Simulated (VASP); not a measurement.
# Cd2Te (I4/mmm) in VASP: further runs, part 2 of 2

VASP 6.6.1. The steps go on from the part before.

**5. Single point, PBE**

This run uses another cell than the first one, of 27.17 Å³/atom.

File INCAR:

```
SYSTEM = Cd2Te
  ALGO = Normal
  EDIFF = 1E-6
  ENCUT = 500
  GGA = PE
  GGA_COMPAT = .FALSE.
  ISIF = 2
  ISMEAR = 0
  LASPH = .TRUE.
  LCHARG = .FALSE.
  LREAL = .FALSE.
  LWAVE = .FALSE.
  NBANDS = 22
  NELM = 120
  PREC = Accurate
  SIGMA = 0.2
```

File KPOINTS:

```
k-points
0
G
  7 7 7
  0 0 0
```

File POSCAR:

```
Cd2Te
1.0
   -2.0969205692      2.0969205692      4.6346353174
    2.0969205692     -2.0969205692      4.6346353174
    2.0969205692      2.0969205692     -4.6346353174
Cd Te
2 1
Direct
    0.3360129433      0.3360129433      0.0000000000
    0.6639870567      0.6639870567      0.0000000000
    0.0000000000      0.0000000000      0.0000000000
```

Potentials or basis: VASP PAW PBE potentials, release 64 (Cd, Te).

Started as:

```
cat potpaw_PBE.64/Cd/POTCAR potpaw_PBE.64/Te/POTCAR > POTCAR
mpirun -np 1 vasp_std > vasp.out
```

OUTCAR:

```text
SYSTEM = Cd2Te
   EDIFF = 1E-6
   ENCUT = 500
   GGA = PE
   ISIF = 2
   ISMEAR = 0
   LASPH = .TRUE.
   LREAL = .FALSE.
   NELM = 120
   PREC = Accurate

 ion  position               nearest neighbor table
   1  0.336  0.336  0.000-   2 3.04   3 3.11   3 3.33   3 3.33   3 3.33   3 3.33   2 3.37   2 3.37
                             2 3.37   2 3.37
   2  0.664  0.664  0.000-   1 3.04   3 3.11   3 3.33   3 3.33   3 3.33   3 3.33   1 3.37   1 3.37
                             1 3.37   1 3.37
   3  0.000  0.000  0.000-   1 3.11   2 3.11   2 3.33   1 3.33   2 3.33   2 3.33   2 3.33   1 3.33
                             1 3.33   1 3.33

  LATTYP: Found a body centered tetragonal cell.
 ALAT       =     4.1938411384
 C/A-ratio  =     2.2102102414

  Lattice vectors:

 A1 = (  -2.0969205692,   2.0969205692,   4.6346353174)
 A2 = (   2.0969205692,  -2.0969205692,   4.6346353174)
 A3 = (   2.0969205692,   2.0969205692,  -4.6346353174)

Analysis of symmetry for initial positions (statically):
=====================================================================
 Subroutine PRICEL returns:
 Original cell was already a primitive cell.

[... 170 lines left out ...]

 E-fermi :   3.8890     XC(G=0):  -9.9667

 val. band max:        3.8163861742   @ k =  -0.4286   0.2857   0.0000
 cond. band min:       3.9496477652   @ k =  -0.4286  -0.4286   0.1429
 fundamental gap:      0.1332615910
 Fermi energy:         3.8889707105

 k-point     1 :       0.0000    0.0000    0.0000
  band No.  band energies     occupation
      1      -8.1053      2.00000
      2      -4.9930      2.00000
      3      -4.9743      2.00000
      4      -4.9623      2.00000
      5      -4.9099      2.00000
      6      -4.8670      2.00000
[... 589 lines left out ...]
     21      10.4758      0.00000
     22      12.8646      0.00000

 [... further k-points ...]

------------------------ aborting loop because EDIFF is reached ----------------------------------------

  FORCE on cell =-STRESS in cart. coord.  units (eV):
  Direction    XX          YY          ZZ          XY          YZ          ZX
  --------------------------------------------------------------------------------------
  -------------------------------------------------------------------------------------
  Total        0.0527809      0.0527809      0.0660732      0.0000000     -0.0000000      0.0000000
  in kB        1.0374039      1.0374039      1.2986626      0.0000000     -0.0000000      0.0000000
  external PRESSURE =       1.1244902 kB  Pullay stress =       0.0000000 kB

 VOLUME and BASIS-vectors are now :
 -----------------------------------------------------------------------------
  energy-cutoff  :      500.00
  volume of cell :       81.52
      direct lattice vectors                 reciprocal lattice vectors
    -2.096920569  2.096920569  4.634635317     0.000000000  0.238444893  0.107883353
     2.096920569 -2.096920569  4.634635317     0.238444893  0.000000000  0.107883353
     2.096920569  2.096920569 -4.634635317     0.238444893  0.238444893  0.000000000

 POSITION                                       TOTAL-FORCE (eV/Angst)
 -----------------------------------------------------------------------------------
      0.00000      0.00000      3.11459        -0.000000     -0.000000      0.004567
      0.00000      0.00000      6.15468         0.000000      0.000000     -0.004567
      0.00000      0.00000      0.00000        -0.000000     -0.000000      0.000000
 -----------------------------------------------------------------------------------
    total drift:                                0.000000      0.000000     -0.000000

  FREE ENERGIE OF THE ION-ELECTRON SYSTEM (eV)
  ---------------------------------------------------
  free  energy   TOTEN  =        -4.6203762802 eV

  energy  without entropy=       -4.5941249803  energy(sigma->0) =       -4.60725063
```

OSZICAR:

```text
N       E                     dE             d eps       ncg     rms          rms(c)
DAV:   1     0.185671203404E+03    0.18567E+03   -0.13958E+04  1760   0.120E+03
DAV:   2     0.144017696110E+01   -0.18423E+03   -0.17672E+03  1982   0.310E+02
DAV:   3    -0.482900949988E+01   -0.62692E+01   -0.62371E+01  2066   0.592E+01
DAV:   4    -0.486100327890E+01   -0.31994E-01   -0.31989E-01  1916   0.400E+00
DAV:   5    -0.486131847544E+01   -0.31520E-03   -0.31520E-03  2114   0.417E-01    0.821E+00
DAV:   6    -0.462790964408E+01    0.23341E+00   -0.57111E-01  1880   0.635E+00    0.560E+00
DAV:   7    -0.462147695478E+01    0.64327E-02   -0.12350E-01  1970   0.178E+00    0.150E+00
DAV:   8    -0.462033947394E+01    0.11375E-02   -0.12555E-02  1826   0.106E+00    0.347E-01
DAV:   9    -0.462034425973E+01   -0.47858E-05   -0.21413E-03  1886   0.338E-01    0.593E-02
DAV:  10    -0.462036221701E+01   -0.17957E-04   -0.83937E-05  2002   0.964E-02    0.469E-02
DAV:  11    -0.462037291173E+01   -0.10695E-04   -0.62990E-06  1910   0.223E-02    0.245E-02
DAV:  12    -0.462037649740E+01   -0.35857E-05   -0.37998E-06  1874   0.153E-02    0.292E-03
DAV:  13    -0.462037628024E+01    0.21715E-06   -0.35426E-07   964   0.384E-03
   1 F= -.46203763E+01 E0= -.46072506E+01  d E =-.262513E-01
```

Wall time 78 s (1 thread of AMD EPYC (Zen 3), shared host); peak memory 0.24 GiB.

Results:

| Property | Result |
| --- | --- |
| Free energy | -4.6204 eV |
| Pressure | 0.1 GPa |
| Largest force | 0.005 eV/Å |
| Band gap on the k mesh | zero (bands 15 and 16 overlap by 1.84 eV) |

Forces on the atoms (eV/Å):
```
Cd   0.000  0.000  0.005
Cd   0.000  0.000 -0.005
Te   0.000  0.000  0.000
```

Caveat: spin-orbit coupling is left out, which moves the levels of the heavy elements.

**6. Single point, PBE**

This run uses another cell than the first one, of 31.43 Å³/atom.

File INCAR:

```
PREC = Accurate
ENCUT = 500
EDIFF = 1E-6
ISMEAR = 0
SIGMA = 0.2
LREAL = False
LASPH = True
NELM = 120
ALGO = Normal
ISIF = 2
LWAVE = False
LCHARG = True
GGA = PE
LELF = True
LVHAR = True
NBANDS = 22
GGA_COMPAT = False
```

File KPOINTS:

```
regular mesh
0
Gamma
  5 5 5
```

File POSCAR:

```
Cd2Te
1.0
   -2.8592732103      2.8592732103      2.8830228242
    2.8592732103     -2.8592732103      2.8830228242
    2.8592732103      2.8592732103     -2.8830228242
Cd Te
2 1
Direct
    0.7500000000      0.2500000000      0.5000000000
    0.2500000000      0.7500000000      0.5000000000
    0.5000000000      0.5000000000      0.0000000000
```

Potentials or basis: VASP PAW PBE potentials, release 64 (Cd, Te).

Started as:

```
cat potpaw_PBE.64/Cd/POTCAR potpaw_PBE.64/Te/POTCAR > POTCAR
mpirun -np 1 vasp_std > vasp.out
```

Wall time 35 s (1 thread of Intel Xeon 8481C, shared host); peak memory 0.21 GiB.

Results (log left out):

- Free energy: -4.7980 eV
- Pressure: 0.1 GPa
- Band gap on the k mesh: zero (bands 15 and 16 overlap by 1.43 eV)

Stress tensor (GPa, compression positive):
```
 0.32  0.00  0.00
 0.00  0.32  0.00
 0.00  0.00 -0.41
```

Levels at points of the mesh, in eV from the Fermi level:
```
           k point  band 12  band 13  band 14  band 15  band 16  band 17  band 18  band 19
(0.00, 0.00, 0.00)    -3.28    -2.12    -2.12    -1.41     0.86     2.02     2.56     2.56
```

Caveat: spin-orbit coupling is left out, which moves the levels of the heavy elements.

**7. Summary**

| task | cell | k mesh | gap on the mesh (eV) | pressure (GPa) |
| --- | --- | --- | --- | --- |
| single point | a = 5.134 Å, angles 108.6, 108.6, 111.3°, 3 atoms, atomic positions A | 5 × 5 × 5 | none | -0.2 |
| relaxation of cell and atoms | relaxed from a = 4.881 Å, angles 115.3, 115.3, 98.4°, 3 atoms, atomic positions B | 5 × 5 × 5 | none | 0.1 |
| single point | a = 5.526 Å, angles 135.9, 135.9, 64.2°, 3 atoms, atomic positions C | 7 × 7 × 7 | none | 0.3 |
| single point | a = 5.502 Å, angles 135.2, 135.2, 65.2°, 3 atoms, atomic positions D | 7 × 7 × 7 | none | 0.1 |
| single point | a = 4.966 Å, angles 109.7, 109.7, 109.0°, 3 atoms, atomic positions B | 5 × 5 × 5 | none | 0.1 |

Alike in all rows: level PBE; potentials or basis VASP PAW PBE potentials, release 64 (Cd, Te); no spin polarisation; cutoff (eV) 500; smearing gaussian 0.2 eV.

Caveats: spin-orbit coupling is left out, which moves the levels of the heavy elements.

Absolute energies hang on the potentials; compare differences alone.

The gap in the log of VASP goes by the Fermi energy; the results here count the filled bands.